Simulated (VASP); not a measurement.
Wanted: the native input for a VASP 6.6.1 run.

```
Task                   : single point
Functional             : r2SCAN
Potentials or basis    : VASP PAW PBE potentials, release 64 (Ta_pv, C)
Cutoff                 : 660 eV
k mesh                 : 12 × 12 × 8
Occupations            : gaussian, width 0.15 eV
Spin                   : no spin polarisation
Dipole correction      : no
Further INCAR settings : ALGO = Normal; EDIFF = 1e-06; NBANDS = 20
```

Crystal: Ta2C.

```
Ta C
1.0
     3.11016    0.00000    0.00000
    -1.55508    2.69348    0.00000
     0.00000    0.00000    4.94230
Ta C
2 1
Direct
  0.34191 0.67583 0.25014
  0.64686 0.31954 0.75247
  0.01123 0.00463 0.99739
```

This cell differs from its parent crystal: atoms moved at random.

These files were run (other wordings do the same):

POSCAR

```
Ta2C
1.0
    3.1101644563      0.0000000000      0.0000000000
   -1.5550822281      2.6934814291      0.0000000000
    0.0000000000      0.0000000000      4.9422989466
Ta C
2 1
Direct
    0.3419116336      0.6758333367      0.2501446293
    0.6468554132      0.3195401634      0.7524682366
    0.0112329532      0.0046264999     -0.0026128659
```

INCAR.step1

```
SYSTEM = Ta2C
  PREC = Accurate
  ENCUT = 660
  ISMEAR = 0
  SIGMA = 0.15
  LREAL = .FALSE.
  LASPH = .TRUE.
  NELM = 120
  NBANDS = 20
  GGA = PE
  ALGO = Normal
  EDIFF = 1E-5
  LWAVE = .TRUE.
  LCHARG = .FALSE.
  GGA_COMPAT = .FALSE.
```

INCAR.step2

```
SYSTEM = Ta2C
  PREC = Accurate
  ENCUT = 660
  EDIFF = 1E-6
  ISMEAR = 0
  SIGMA = 0.15
  LREAL = .FALSE.
  LASPH = .TRUE.
  NELM = 120
  ALGO = Normal
  ISIF = 2
  LWAVE = .FALSE.
  LCHARG = .FALSE.
  METAGGA = R2SCAN
  LMIXTAU = .TRUE.
  NBANDS = 20
  ISTART = 1
  GGA_COMPAT = .FALSE.
```

KPOINTS

```
Automatic mesh
0
G
  12 12 8
  0 0 0
```

Potentials or basis: VASP PAW PBE potentials, release 64 (Ta_pv, C).

Launch:

```sh
$ cat potpaw_PBE.64/Ta_pv/POTCAR potpaw_PBE.64/C/POTCAR > POTCAR
$ cp INCAR.step1 INCAR
$ mpirun -np 1 vasp_std > vasp.out
$ cp INCAR.step2 INCAR
$ mpirun -np 1 vasp_std > vasp.out
```

Results of the run:

```
Pressure               : 2.9 GPa
Largest force          : 1.380 eV/Å
Band gap on the k mesh : zero (bands 13 and 14 overlap by 0.73 eV)
```

Caveat: the cell differs from its parent crystal (atoms moved at random); the PAW data sets were made with another functional, which shifts forces and pressure a little; spin-orbit coupling is left out, which moves the levels of the heavy elements.

It took 47 min on 1 thread of Intel(R) Xeon(R) Platinum 8259CL CPU @ 2.50GHz (Skylake/Cascade Lake) (shared host), peak memory 0.68 GiB.
